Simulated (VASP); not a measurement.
# Si16O (a cell with a defect) in VASP: further runs

The runs below take Si16O (a cell with a defect) through single point, with PBE.

Program: VASP 6.6.1. These are calculated values, not measurements. Logs are shortened: lines on timing, memory, paths and dates and some standing lists are left out, and cuts for length are marked.

## (1) The cell of the first run

The cell holds a defect, 17 atoms: a = 7.679 Å, b = 7.679 Å, c = 7.679 Å, α = 60.00°, β = 60.00°, γ = 60.00°.

## (2) Single point, PBE, collinear spin, zero start

INCAR

```
ALGO = Normal ; EDIFF = 1E-7
ENCUT = 520 ; GGA = PE
ISIF = 2 ; ISMEAR = -1
ISPIN = 2 ; LASPH = T
LCHARG = F ; LORBIT = 11
LREAL = Auto ; LWAVE = F
MAGMOM = 0 0 0 0 0 0 0 0 0 0 0 0 0 0 0 0 0 ; NBANDS = 53
NELM = 150 ; PREC = Accurate
SIGMA = 0.02
```

KPOINTS

```
k-points
0
Gamma
  2 2 2
```

POSCAR

```
Si16O
1.0
    0.0000000000      5.4300000000      5.4300000000
    5.4300000000      0.0000000000      5.4300000000
    5.4300000000      5.4300000000      0.0000000000
Si O
16 1
Direct
   -0.0226979742     -0.0036924494      0.0229558011
    0.1262891344      0.1328637201      0.1119429098
   -0.0105616943      0.0473756906      0.4748895028
    0.0990791897      0.1256353591      0.6486556169
    0.0011602210      0.5016022099      0.0021362799
    0.1547421731      0.6445027624      0.1134346225
    0.0531675875      0.5013627993      0.4733885820
    0.0834254144      0.6743278085      0.6106813996
    0.5197605893     -0.0230939227     -0.0328729282
    0.6274493554      0.0940791897      0.1285911602
    0.4651104972      0.0164917127      0.5063259669
    0.5851104972      0.1830478821      0.5961602210
    0.5440239411      0.4777440147     -0.0299723757
    0.6528913444      0.6041068140      0.1058379374
    0.4745856354      0.5264825046      0.4618968692
    0.5905616943      0.6449815838      0.6232872928
    0.8188029466      0.5970718232      0.4463720074
```

Potentials or basis: VASP PAW PBE potentials, release 64 (Si, O).

On the command line:

```sh
$ cat potpaw_PBE.64/Si/POTCAR potpaw_PBE.64/O/POTCAR > POTCAR
$ mpirun -np 1 vasp_std > vasp.out
```

OUTCAR:

```text
EDIFF = 1E-7
   ENCUT = 520
   GGA = PE
   ISIF = 2
   ISMEAR = -1
   ISPIN = 2
   LASPH = T
   LORBIT = 11
   LREAL = Auto
   NELM = 150
   PREC = Accurate

 ion  position               nearest neighbor table
   1  0.977  0.996  0.023-  10 2.20   6 2.24   4 2.35   2 2.36
   2  0.126  0.133  0.112-   3 2.29   5 2.31   1 2.36   9 2.48
   3  0.989  0.047  0.475-   2 2.29   4 2.30   8 2.35  12 2.54
   4  0.099  0.126  0.649-   3 2.30  11 2.30   1 2.35   7 2.42
   5  0.001  0.502  0.002-  14 2.19   2 2.31   8 2.48   6 2.56
   6  0.155  0.645  0.113-   1 2.24   7 2.26  13 2.47   5 2.56
   7  0.053  0.501  0.473-  17 1.65   8 2.21   6 2.26   4 2.42  16 2.90
   8  0.083  0.674  0.611-   7 2.21   3 2.35  15 2.46   5 2.48
   9  0.520  0.977  0.967-  14 2.34  12 2.39  10 2.43   2 2.48
  10  0.627  0.094  0.129-   1 2.20  11 2.39  13 2.42   9 2.43
  11  0.465  0.016  0.506-   4 2.30  16 2.33  12 2.38  10 2.39
  12  0.585  0.183  0.596-  15 2.16  11 2.38   9 2.39   3 2.54
  13  0.544  0.478  0.970-  16 2.23  14 2.33  10 2.42   6 2.47
  14  0.653  0.604  0.106-   5 2.19  15 2.27  13 2.33   9 2.34
  15  0.475  0.526  0.462-  12 2.16  14 2.27   8 2.46  16 2.49
  16  0.591  0.645  0.623-  17 1.59  13 2.23  11 2.33  15 2.49   7 2.90
  17  0.819  0.597  0.446-  16 1.59   7 1.65

  LATTYP: Found a face centered cubic cell.
 ALAT       =    10.8600000000

  Lattice vectors:

 A1 = (   0.0000000000,   5.4300000000,   5.4300000000)
 A2 = (   5.4300000000,   0.0000000000,   5.4300000000)
 A3 = (   5.4300000000,   5.4300000000,   0.0000000000)

Analysis of symmetry for initial positions (statically):
=====================================================================
 Subroutine PRICEL returns:
 Original cell was already a primitive cell.

 Routine SETGRP: Setting up the symmetry group for a
 face centered cubic supercell.

 Subroutine GETGRP returns: Found  1 space group operations
 (whereof  1 operations were pure point group operations)
 out of a pool of 48 trial point group operations.

The static configuration has the point symmetry C_1 .

Analysis of symmetry for dynamics (positions and initial velocities):
=====================================================================
 Subroutine PRICEL returns:
 Original cell was already a primitive cell.

 Routine SETGRP: Setting up the symmetry group for a
 face centered cubic supercell.

 Subroutine GETGRP returns: Found  1 space group operations
 (whereof  1 operations were pure point group operations)
 out of a pool of 48 trial point group operations.

The dynamic configuration has the point symmetry C_1 .

Analysis of structural, dynamic, and magnetic symmetry:
=====================================================================
 Subroutine PRICEL returns:
 Original cell was already a primitive cell.

 Routine SETGRP: Setting up the symmetry group for a
 face centered cubic supercell.

 Subroutine GETGRP returns: Found  1 space group operations
 (whereof  1 operations were pure point group operations)
 out of a pool of 48 trial point group operations.

The overall configuration has the point symmetry C_1 .

 Subroutine INISYM returns: Found  1 space group operations
 (whereof  1 operations are pure point group operations),
 and found     1 'primitive' translations

----------------------------------------------------------------------------------------

                                     Primitive cell

  volume of cell :     320.2060

  direct lattice vectors                    reciprocal lattice vectors
     0.000000000  5.430000000  5.430000000    -0.092081031  0.092081031  0.092081031
     5.430000000  0.000000000  5.430000000     0.092081031 -0.092081031  0.092081031
     5.430000000  5.430000000  0.000000000     0.092081031  0.092081031 -0.092081031

  length of vectors
     7.679179644  7.679179644  7.679179644     0.159489025  0.159489025  0.159489025

  position of ions in fractional coordinates (direct lattice)
     0.977302026  0.996307551  0.022955801
     0.126289134  0.132863720  0.111942910
[... 73 lines left out ...]
   number of dos      NEDOS =    301   number of ions     NIONS =     17
   total plane-waves  NPLWV = 216000
   dimension x,y,z NGX =    60 NGY =   60 NGZ =   60
   dimension x,y,z NGXF=   120 NGYF=  120 NGZF=  120
   ions per type =              16   1
   NGX,Y,Z   is equivalent  to a cutoff of  12.99, 12.99, 12.99 a.u.
   NGXF,Y,Z  is equivalent  to a cutoff of  25.98, 25.98, 25.98 a.u.
 SYSTEM =  unknown system
   PREC   = accura    normal or accurate (medium, high low for compatibility)
   ISTART =      0    job   : 0-new  1-cont  2-samecut
   ICHARG =      2    charge: 1-file 2-atom 10-const
   ISPIN  =      2    spin polarized calculation?
   LNONCOLLINEAR =      F non collinear calculations
   LSORBIT =      F    spin-orbit coupling
   LASPH  =      T    aspherical Exc in radial PAW
   ENCUT  =  520.0 eV  38.22 Ry    6.18 a.u.  14.28 14.28 14.28*2*pi/ulx,y,z
   NELM   =    150;   NELMIN=  2; NELMDL= -5     # of ELM steps
   EDIFF  = 0.1E-06   stopping-criterion for ELM
   LREAL  =      T    real-space projection
   EDIFFG = 0.1E-05   stopping-criterion for IOM
   NSW    =      0    number of steps for IOM
   IBRION =     -1    ionic relax: 0-MD 1-quasi-New 2-CG
   NFREE  =      0    steps in history (QN), initial steepest desc. (CG)
   ISIF   =      2    stress and relaxation
   ISYM   =      2    0-nonsym 1-usesym 2-fastsym
   POTIM  = 0.5000    time-step for ionic-motion
   TEBEG  =    0.0;   TEEND  =   0.0 temperature during run
   PSTRESS=    0.0 pullay stress
   NELECT =      70.0000    total number of electrons
   NUPDOWN=      -1.0000    fix difference up-down
   EMIN   =  10.00;   EMAX   =-10.00  energy-range for DOS
   EFERMI =   0.00;   METHOD = LEGACY
   ISMEAR =    -1;   SIGMA  =   0.02  broadening in eV -4-tet -1-fermi 0-gaus
   EFERMI_NEDOS =   21; number of points for ismear=-14 and -15
   IALGO  =     38    algorithm
   IMIX   =      4    mixing-type and parameters
     AMIX     =   0.40;   BMIX     =  1.00
     AMIX_MAG =   1.60;   BMIX_MAG =  1.00
  volume/ion in A,a.u.               =      18.84       127.11
  Fermi-wavevector in a.u.,A,eV,Ry     =   0.986199  1.863645 13.232857  0.972588
  Thomas-Fermi vector in A             =   2.117562
   LORBIT       =     11    0 simple, 1 ext, 2 COOP (PROOUT), +10 PAW based schemes
   GGA     = PE    functional components
   LHFCALC =     F    Hartree Fock is set to
   AEXX    =    0.0000 exact exchange contribution
   IVDW    =     0    specifies the selected vdW correction
   LEPSILON=     F    determine dielectric tensor
   LRPA    =     F    only Hartree local field effects (RPA)
 spin polarized calculation
  energy-cutoff  :      520.00
  volume of cell :      320.21
 maximum number of plane-waves:      8646
 NGX is ok and might be reduce to    60

 number of electron      70.0000002 magnetization      -0.0000000

 number of electron      70.0000002 magnetization       0.0000000

 Free energy of the ion-electron system (eV)
  ---------------------------------------------------
  ext. energy  EPLUGINS =         0.00000000
  ---------------------------------------------------
  free energy    TOTEN  =       -90.66080735 eV

  energy without entropy =      -90.66070930  energy(sigma->0) =      -90.66075832

 E-fermi :   6.1102     XC(G=0):  -9.5370

 val. band max:        5.9758030492   @ k =   0.0000   0.0000   0.0000
 cond. band min:       6.2436551289   @ k =   0.0000   0.0000   0.0000
 fundamental gap:      0.2678520797
 Fermi energy:         6.1101891541

 spin component 1

 k-point     1 :       0.0000    0.0000    0.0000
  band No.  band energies     occupation
      1     -14.8728      1.00000
      2      -5.8645      1.00000
      3      -4.6270      1.00000
      4      -3.8888      1.00000
      5      -3.6941      1.00000
      6      -3.2682      1.00000
[... 389 lines left out ...]
     46       9.9958      0.00000
     47      10.1429      0.00000
 Fermi energy:         6.1101891541

 spin component 2

 k-point     1 :       0.0000    0.0000    0.0000
  band No.  band energies     occupation
      1     -14.8728      1.00000
      2      -5.8645      1.00000
      3      -4.6270      1.00000
      4      -3.8888      1.00000
      5      -3.6941      1.00000
      6      -3.2682      1.00000
[... 389 lines left out ...]
     46       9.9958      0.00000
     47      10.1429      0.00000
 [bands above 47 left out]

------------------------ aborting loop because EDIFF is reached ----------------------------------------

  FORCE on cell =-STRESS in cart. coord.  units (eV):
  Direction    XX          YY          ZZ          XY          YZ          ZX
  --------------------------------------------------------------------------------------
  -------------------------------------------------------------------------------------
  Total       12.4523888     11.9067075     12.5953284     -4.8713790      0.9532545     -4.5090553
  in kB       62.3065592     59.5761979     63.0217694    -24.3743485      4.7696878    -22.5614321
  external PRESSURE =      61.6348422 kB  Pullay stress =       0.0000000 kB

 VOLUME and BASIS-vectors are now :
 -----------------------------------------------------------------------------
  energy-cutoff  :      520.00
  volume of cell :      320.21
      direct lattice vectors                 reciprocal lattice vectors
     0.000000000  5.430000000  5.430000000    -0.092081031  0.092081031  0.092081031
     5.430000000  0.000000000  5.430000000     0.092081031 -0.092081031  0.092081031
     5.430000000  5.430000000  0.000000000     0.092081031  0.092081031 -0.092081031

 POSITION                                       TOTAL-FORCE (eV/Angst)
 -----------------------------------------------------------------------------------
      5.53460      5.43140     10.71670        -0.173013      0.503266      1.678885
      1.32930      1.29360      1.40720        -0.840801      0.365141      0.548853
      2.83590      7.95130      5.62990         0.516479     -0.712687     -1.424665
      4.20440      4.06020      1.22020         0.450399     -0.223606      1.020872
      2.73530      0.01790      2.73000        -0.575213      0.974232      2.606947
      4.11560      1.45620      4.33990        -2.960395      0.344238     -0.321878
[... 9 lines left out ...]
      6.88670      6.59120      6.70900         0.677362     -2.181050     -1.396846
      5.66590      6.86990      7.68820        -1.369519     -0.169004      0.814825
 -----------------------------------------------------------------------------------
    total drift:                                0.007504      0.000085     -0.000835

  FREE ENERGIE OF THE ION-ELECTRON SYSTEM (eV)
  ---------------------------------------------------
  free  energy   TOTEN  =       -90.6608073510 eV

  energy  without entropy=      -90.6607092989  energy(sigma->0) =      -90.66075832

 total charge

# of ion       s       p       d       tot
------------------------------------------
    1        0.747   1.000   0.000   1.747
    2        0.743   0.947   0.000   1.690
    3        0.744   0.942   0.000   1.686
    4        0.745   0.969   0.000   1.713
    5        0.749   0.940   0.000   1.689
    6        0.760   0.929   0.000   1.690
[... 9 lines left out ...]
   16        0.746   0.973   0.000   1.719
   17        1.580   3.656   0.000   5.236
--------------------------------------------------
tot         13.545  18.972   0.000  32.517

 magnetization (x)

# of ion       s       p       d       tot
------------------------------------------
    1       -0.000  -0.000   0.000  -0.000
    2        0.000   0.000   0.000   0.000
    3       -0.000   0.000   0.000   0.000
    4       -0.000  -0.000   0.000  -0.000
    5       -0.000  -0.000   0.000  -0.000
    6        0.000   0.000   0.000   0.000
[... 9 lines left out ...]
   16        0.000   0.000   0.000   0.000
   17       -0.000  -0.000   0.000  -0.000
--------------------------------------------------
tot          0.000  -0.000   0.000  -0.000
```

Run time: 9 min. Hardware: 1 thread of Intel Xeon Platinum 8559C (Emerald Rapids), shared host; peak memory 0.71 GiB.

What came out:

```
Free energy                                           : -90.6608 eV
Pressure                                              : 6.2 GPa
Largest force                                         : 3.522 eV/Å
Band gap on the k mesh                                : 0.27 eV
Net moment                                            : 0.00 μB per cell
Valence electrons inside the program's atomic spheres : Si 1.75, 1.69, 1.71, 1.70, 1.65, 1.73, 1.72 (each value once); O 5.24
```

Forces in eV/Å, atoms in the order of the input:
```
Si  -0.173  0.503  1.679
Si  -0.841  0.365  0.549
Si   0.516 -0.713 -1.425
Si   0.450 -0.224  1.021
Si  -0.575  0.974  2.607
Si  -2.960  0.344 -0.322
Si  -0.770  0.581 -0.894
Si   0.673  1.609  0.277
Si   1.397 -0.503  0.250
Si   0.985 -1.642 -1.030
Si  -0.199  0.368  0.387
Si  -2.230  2.442 -1.210
Si   0.641  0.467 -1.187
Si   0.471 -1.520 -0.418
Si   3.307 -0.704  0.298
Si   0.677 -2.181 -1.397
O   -1.370 -0.169  0.815
```

Stress tensor (GPa, compression positive):
```
 6.23 -2.44 -2.26
-2.44  5.96  0.48
-2.26  0.48  6.30
```

Caveat: the k points lie up to 0.50 Å⁻¹ apart.

[end of part 1 of 2]
